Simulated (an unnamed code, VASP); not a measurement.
## Two plane-wave programs on P

```
CELL_PARAMETERS angstrom
1.65383 -5.49841 0.00000
1.65383 5.49841 0.00000
0.00000 0.00000 4.54689
ATOMIC_POSITIONS crystal
P 0.09551 0.90449 0.91181
P 0.59551 0.40449 0.58819
P 0.90449 0.09551 0.08819
P 0.40449 0.59551 0.41181
```

Alike in both runs: task single point; functional r2SCAN; k mesh 10 × 10 × 7; occupations methfessel-paxton of order 1, width 0.6 eV; no spin polarisation.

```csv
,VASP,unnamed code
version,VASP 6.6.1,unnamed code
potentials or method,"VASP PAW PBE potentials, release 64 (P)","plane waves (500 eV) with PAW, scalar-relativistic"
plane-wave cutoff (eV),520,500
valence electrons in the cell,20,20
```

|  | VASP | unnamed code | unnamed code less VASP |
| --- | --- | --- | --- |
| pressure (GPa) | -0.7 | -0.1 | +0.62 |
| traceless stress, the component that is largest in VASP (GPa) | 0.56 | 0.46 | -0.094 |

VASP's potentials were made for PBE, not for r2SCAN.

Time and hardware:

- unnamed code: 6.9 s of wall time on 2 threads of an Intel Xeon Platinum 8488C (Sapphire Rapids), started by `dft run input.yaml --threads 2 --pin off --max-ram 5120MiB --backend cpu --events-out ev --progress --plain --runs-dir out`.

Each run was timed once on a host shared with other jobs, which can slow it. A run may also have computed things that aren't shown. The unnamed code was a development build. These times show the scale of the cost.
